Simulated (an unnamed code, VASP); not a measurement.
One calculation of Zn, two programs

File POSCAR:

```
Zn
1.0
    2.6143598000      0.0000000000      0.0000000000
   -1.3071799000      2.2641020000      0.0000000000
    0.0000000000      0.0000000000      4.8731610200
Zn
2
Direct
    0.3333333300      0.6666666700      0.2500000000
    0.6666666700      0.3333333300      0.7500000000
```

The input INCAR.step1:

```
  PREC = Accurate
  ENCUT = 600
  ISMEAR = 0
  SIGMA = 0.1
  LREAL = False
  LASPH = True
  NELM = 100
  GGA = PE
  ALGO = Normal
  EDIFF = 1E-4
  LWAVE = True
  LCHARG = False
```

File INCAR.step2:

```
  PREC = Accurate
  ENCUT = 600
  EDIFF = 1E-6
  ISMEAR = 0
  SIGMA = 0.1
  LREAL = False
  LASPH = True
  NELM = 100
  ALGO = Normal
  ISIF = 3
  LWAVE = False
  LCHARG = False
  METAGGA = R2SCAN
  LMIXTAU = True
  LUSE_VDW = True
  IVDW_NL = 2
  BPARAM = 11.95
  CPARAM = 0.0093
  IBRION = 2
  NSW = 100
  EDIFFG = -0.002
  ISTART = 1
```

Contents of KPOINTS:

```
regular mesh
0
Gamma
  18 18 10
```

Input for the unnamed code:

```yaml
crystal:
  lattice:
    - [2.6143598, 0.0, 0.0]
    - [-1.3071799, 2.264102, 0.0]
    - [0.0, 0.0, 4.87316102]
  atoms:
    - { symbol: Zn, position: [0.33333333, 0.66666667, 0.25] }
    - { symbol: Zn, position: [0.66666667, 0.33333333, 0.75] }
basis:
  ecutwfc: 500
kpoints:
  mp_grid: { grid: [18, 18, 10] }
hamiltonian:
  xc: r2scan
  dispersion: rvv10
  pseudopotentials: { kind: paw, paw: { folder: soft_1 } }
scf:
  occupations: { method: gaussian, width: 0.1 }
output:
  forces: true
  stress: true
  eigenvalues: true
  write_density: true
  write_potential: true
  elf: true
  volumetric_format: npy
relax:
  adjacent_minimum: "off"
  f_tol: 0.002
  max_steps: 80
  cell: { stress_tol: 0.02 }
```

Alike in both runs: task relaxation of cell and atoms; functional r2SCAN; dispersion rVV10; k mesh 18 × 18 × 10; occupations gaussian, width 0.1 eV; no spin polarisation.

```csv
,VASP,unnamed code
version,VASP 6.6.1,unnamed code
potentials or method,"VASP PAW PBE potentials, release 64 (Zn)","scalar-relativistic, plane waves, PAW"
plane-wave cutoff (eV),600,500
valence electrons in the cell,24,24
```

VASP gave:

| Item | Value |
| --- | --- |
| gap on the k mesh at the Fermi level, each at its own relaxed structure (eV) | none |
| relaxed volume (Å³/atom) | 14.33 |
| relaxed length of the cell vector where the two differ most in proportion (Å) | 2.593 |

**Question.** Estimate the unnamed code's values.

**Answer.** gap on the k mesh at the Fermi level, each at its own relaxed structure (eV): none; relaxed volume (Å³/atom): 14.26; relaxed length of the cell vector where the two differ most in proportion (Å): 2.589.

VASP's potentials were made for PBE, not for r2SCAN. A gap of «none» marks a metal or a gap that the smearing closes.

Cost of the runs:

|  | unnamed code | VASP |
| --- | --- | --- |
| wall time | 59 s | not given |
| run on | 2 threads | 1 core |
| processor | Intel Xeon at 2.6 GHz (Ice Lake) | Intel Xeon 6975P-C (Granite Rapids) |
| launch command | `dft run input.yaml --threads 2 --pin off --max-ram 6144MiB --backend cpu --events-out ev --progress --plain --runs-dir out` | `mpirun -np 1 vasp_std > vasp.out` |

Each run was timed once on a shared host, so it is rough. The unnamed code's time covers its whole relaxation, of 5 steps. The unnamed code was a development build.
